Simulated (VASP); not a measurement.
Here is a VASP 6.6.1 calculation.

File INCAR:

```
PREC = Accurate
ENCUT = 520
EDIFF = 1E-7
ISMEAR = 0
SIGMA = 0.01
LREAL = F
LASPH = T
NELM = 120
ALGO = Normal
ISIF = 2
LWAVE = F
LCHARG = F
GGA = CA
IBRION = 2
NSW = 60
EDIFFG = -0.01
GGA_COMPAT = F
NELMIN = 4
```

KPOINTS

```
Automatic mesh
0
Gamma
  2 2 2
```

POSCAR

```
MgS
1.0
    4.0346220000      0.0000000000      0.0000000000
   -2.0173110000      3.4940850000      0.0000000000
    0.0000000000      0.0000000000      6.4322940000
Mg S
2 2
Direct
    0.6666666667      0.3333333333      0.4957550000
    0.3333333333      0.6666666667      0.9957550000
    0.3333333333      0.6666666667      0.3792440000
    0.6666666667      0.3333333333      0.8792440000
```

Potentials or basis: VASP PAW LDA potentials, release 64 (Mg, S).

Launch:

```console
$ cat potpaw_LDA.64/Mg/POTCAR potpaw_LDA.64/S/POTCAR > POTCAR
$ mpirun -np 1 vasp_std > vasp.out
```

Problem. What does it give for the band gap on the k mesh?

Solution. 3.09 eV.

Final structure:
```
CELL_PARAMETERS angstrom
4.03462 0.00000 0.00000
-2.01731 3.49409 0.00000
0.00000 0.00000 6.43229
ATOMIC_POSITIONS crystal
Mg 0.66667 0.33333 0.49576
Mg 0.33333 0.66667 0.99575
S 0.33333 0.66667 0.37924
S 0.66667 0.33333 0.87924
```

Caveat: the k points lie up to 0.90 Å⁻¹ apart.

The LDA relaxation behind this (4 atoms in its input) took 4.5 s on one MPI rank of Intel Xeon (Emerald Rapids). The host was shared with other jobs, which can slow a run.
